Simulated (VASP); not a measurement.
Wanted: the native input for a VASP 6.6.1 run.

```yaml
Task: electric field gradients
Functional: PBE
Potentials_or_basis: VASP PAW PBE potentials, release 64 (Mo_sv)
Cutoff: 520 eV
k_mesh: 11 × 11 × 11
Occupations: fermi-dirac, width 0.05 eV
Spin: no spin polarisation
Dipole_correction: no
Further_INCAR_settings: ALGO = Normal; EDIFF = 1e-08; NBANDS = 21
```

The structure of Mo lies in POSCAR:

```
Mo
1.0
    0.0000000000      2.8440351594      2.8440351594
    2.8440351594      0.0000000000      2.8440351594
    2.8440351594      2.8440351594      0.0000000000
Mo
2
Direct
    0.0000000000      0.0000000000      0.0000000000
    0.2500000000      0.2500000000      0.2500000000
```

This isn't the form of Mo at room conditions, which is bcc.

One way to write it, as run:

INCAR

```
PREC = Accurate ; ENCUT = 520
EDIFF = 1E-8 ; ISMEAR = -1
SIGMA = 0.05 ; LREAL = F
LASPH = T ; NELM = 80
ALGO = Normal ; ISIF = 2
LWAVE = F ; LCHARG = F
GGA = PE ; LEFG = T
NBANDS = 21
```

KPOINTS

```
regular mesh
0
Gamma
  11 11 11
```

Potentials or basis: VASP PAW PBE potentials, release 64 (Mo_sv).

The run is started by

```bash
$ cat potpaw_PBE.64/Mo_sv/POTCAR > POTCAR
$ mpirun -np 1 vasp_std > vasp.out
```

It gave:

```yaml
Pressure: 0.4 GPa
Band_gap_on_the_k_mesh: zero (bands 14 and 15 overlap by 0.46 eV)
Largest_electric_field_gradient_by_atom: zero within the noise of the run
```

It took 89 s on 1 thread of Intel Xeon 8259CL (shared host), peak memory 0.19 GiB.
